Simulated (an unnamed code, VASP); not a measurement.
Two plane-wave programs on Al2Ru

```xyz
6
Lattice="0.0000 3.9895 4.1719 2.3534 0.0000 4.1719 2.3534 3.9895 0.0000" Properties=species:S:1:pos:R:3 pbc="T T T"
Al    1.1767    0.6307    2.0859
Al    1.1767    3.3588    2.0859
Al    2.3534    1.3640    4.1719
Al    2.3534    6.6150    4.1719
Ru    3.5300    5.9843    6.2578
Ru    2.3534    3.9895    4.1719
```

Change from the starting cell: strain +0.000 along x and y, -0.050 along z, atoms carried along.

Alike in both runs: task single point; functional r2SCAN; k mesh 10 × 10 × 10; occupations gaussian, width 0.03 eV; no spin polarisation.

```csv
,VASP,unnamed code
version,VASP 6.6.1,unnamed code
potentials or method,"VASP PAW PBE potentials, release 64 (Al, Ru_pv)","scalar-relativistic, plane waves, PAW"
plane-wave cutoff (eV),520,500
valence electrons in the cell,40,44
```

|  | VASP | unnamed code | unnamed code less VASP |
| --- | --- | --- | --- |
| gap on the k mesh at the Fermi level (eV) | 0.48 | 0.48 | -0.007 |
| least direct gap on the mesh (eV) | 1.42 | 1.43 | +0.003 |
| pressure (GPa) | 11.9 | 11.9 | +0.06 |
| traceless stress, the component that is largest in VASP (GPa) | 12.58 | 12.54 | -0.042 |
| rms of the force components (eV/Å) | 0.036 | 0.041 | +0.0043 |

VASP's potentials were made for PBE, not for r2SCAN. Atom by atom the forces differ by 0.004 eV/Å (rms over components). VASP's potentials hold 40 valence electrons a cell and the unnamed code's 44, so a difference there can come from the potentials and not from the codes.

Run times:

- unnamed code: 12 s of wall time on 2 threads of an Intel Xeon 6975P-C (Granite Rapids), started by `dft run input.yaml --threads 2 --pin off --max-ram 5120MiB --backend cpu --events-out ev --progress --plain --runs-dir out`.

Each time is that of a single run on a host shared with other jobs, which can slow it. A run may also have computed things that aren't shown. The unnamed code was a development build. These times show the scale of the cost.
